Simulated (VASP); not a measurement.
A run of VASP 6.6.1 is set up as follows.

Contents of POSCAR:

```
F
1.0
   12.0000000000      0.0000000000      0.0000000000
    0.0000000000     12.3000000000      0.0000000000
    0.0000000000      0.0000000000     12.6000000000
F
2
Direct
    0.5000000000      0.5000000000      0.4446127625
    0.5000000000      0.5000000000      0.5553872375
```

Contents of INCAR.step1:

```
PREC     = Accurate       # precision mode
ENCUT    = 1110           # plane-wave cutoff, eV
ISMEAR   = -1             # smearing method
SIGMA    = 0.01           # smearing width, eV
LREAL    = F              # projectors in reciprocal space
LASPH    = T              # aspherical terms in the spheres
NELM     = 120            # most SCF steps
NBANDS   = 14             # bands
GGA      = PE             # functional
ALGO     = Normal         # electronic algorithm
EDIFF    = 1E-5           # SCF threshold, eV
LWAVE    = T              # write WAVECAR
LCHARG   = F              # write CHGCAR
GGA_COMPAT= F            
NELMDL   = -8
```

File INCAR.step2:

```
PREC     = Accurate       # precision mode
ENCUT    = 1110           # plane-wave cutoff, eV
EDIFF    = 1E-6           # SCF threshold, eV
ISMEAR   = -1             # smearing method
SIGMA    = 0.01           # smearing width, eV
LREAL    = F              # projectors in reciprocal space
LASPH    = T              # aspherical terms in the spheres
NELM     = 120            # most SCF steps
ALGO     = Normal         # electronic algorithm
ISIF     = 2              # what is computed and relaxed
LWAVE    = F              # write WAVECAR
LCHARG   = F              # write CHGCAR
METAGGA  = R2SCAN         # meta-GGA
LMIXTAU  = T            
NBANDS   = 14             # bands
ISTART   = 1            
GGA_COMPAT= F
```

KPOINTS

```
Automatic mesh
0
Gamma
  1 1 1
```

Potentials or basis: VASP PAW PBE potentials, release 64 (F_h).

Command:

```sh
$ cat potpaw_PBE.64/F_h/POTCAR > POTCAR
$ cp INCAR.step1 INCAR
$ mpirun -np 1 vasp_gam > vasp.out
$ cp INCAR.step2 INCAR
$ mpirun -np 1 vasp_gam > vasp.out
```

Question: Predict the gap between the frontier levels.

Answer: 4.74 eV.

Question: Predict the largest force.

Answer: 0.121 eV/Å.

Forces on the atoms (eV/Å):
```
F    0.000  0.000 -0.121
F    0.000  0.000  0.121
```

Caveat: the PAW data sets were made with another functional, which shifts forces and pressure a little.

The r2SCAN single point behind this (2 atoms in its input) took 12 min on one MPI rank of Intel Xeon 6975P-C (Granite Rapids). The host was shared, so the time is rough.
